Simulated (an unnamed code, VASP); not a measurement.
One calculation of CaO, two programs

```xyz
2
Lattice="2.7636 0.0000 0.0000 0.0000 2.7636 0.0000 0.0000 0.0000 2.9032" Properties=species:S:1:pos:R:3 pbc="T T T"
Ca    0.0000    0.0000    0.0000
O     1.3818    1.3818    1.4516
```

Change from the starting cell: biaxial xy strain -4.8%.

Alike in both runs: task single point; functional r2SCAN; k mesh 8 × 8 × 8; no spin polarisation.

|  | VASP | unnamed code |
| --- | --- | --- |
| version | VASP 6.6.1 | unnamed code |
| potentials or method | VASP PAW PBE potentials, release 64 (Ca_sv, O_h) | plane waves, PAW |
| plane-wave cutoff (eV) | 1480 | 500 |
| occupations | gaussian, width 0.01 eV | fixed |
| valence electrons in the cell | 16 | 16 |

```tsv
	VASP	unnamed code	unnamed code less VASP
gap on the k mesh at the Fermi level (eV)	3.04	3.03	-0.003
pressure (GPa)	16.4	14.8	-1.63
traceless stress, the component that is largest in VASP (GPa)	-14.88	-14.87	+0.009
```

VASP's potentials were made for PBE, not for r2SCAN.

How long it took:

|  | VASP | unnamed code |
| --- | --- | --- |
| wall time | not given | 2.5 s |
| run on | 1 core | 4 threads |
| processor | Intel Xeon Platinum 8375C (Ice Lake) | Arm Neoverse N1 |
| launch command | `mpirun -np 1 vasp_std > vasp.out` | `dft run input.yaml --threads 4 --pin off --max-ram 3686MiB --backend cpu --events-out ev --progress --plain --runs-dir out` |

Each run was timed once on a shared host, so it is rough. A run may also have computed things that aren't shown. The unnamed code was a development build.
